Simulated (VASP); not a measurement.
Wanted: the native input for a VASP 6.6.1 run.

| Quantity | Value |
| --- | --- |
| Task | single point |
| Functional | PBE |
| Dispersion | D3(BJ) |
| Potentials or basis | VASP PAW PBE potentials, release 64 (Cr_pv) |
| Cutoff | 500 eV |
| k mesh | 10 × 10 × 10 |
| Occupations | gaussian, width 0.1 eV |
| Spin | no spin polarisation |
| Dipole correction | no |
| Further INCAR settings | ALGO = Normal; EDIFF = 1e-06; NBANDS = 12 |

The structure of Cr lies in POSCAR:

```
Cr
1.0
   -1.4114709093      1.4114709093      1.4114709093
    1.4114709093     -1.4114709093      1.4114709093
    1.4114709093      1.4114709093     -1.4114709093
Cr
1
Direct
    0.0000000000      0.0000000000      0.0000000000
```

These files were run (other wordings do the same):

INCAR

```
PREC = Accurate
ENCUT = 500
EDIFF = 1E-6
ISMEAR = 0
SIGMA = 0.1
LREAL = False
LASPH = True
NELM = 120
ALGO = Normal
ISIF = 2
LWAVE = False
LCHARG = True
GGA = PE
IVDW = 12
LELF = True
LVHAR = True
NBANDS = 12
GGA_COMPAT = False
```

KPOINTS

```
regular mesh
0
Gamma
  10 10 10
```

Potentials or basis: VASP PAW PBE potentials, release 64 (Cr_pv).

The run is started by

```console
$ cat potpaw_PBE.64/Cr_pv/POTCAR > POTCAR
$ mpirun -np 1 vasp_std > vasp.out
```

It gave:

```yaml
Pressure: -0.5 GPa
Band_gap_on_the_k_mesh: zero (band 6 reaches 13.87 eV, above the bottom of band 7 at 10.39 eV)
Dispersion_energy_per_atom: -0.509 eV
```

Caveat: the run has no spin polarisation; pairwise dispersion overbinds metals, which lowers pressure and volume.

Wall time 10 s on 1 thread of Intel(R) Xeon(R) Platinum 8259CL CPU @ 2.50GHz (Skylake/Cascade Lake) (shared host), peak memory 0.12 GiB.
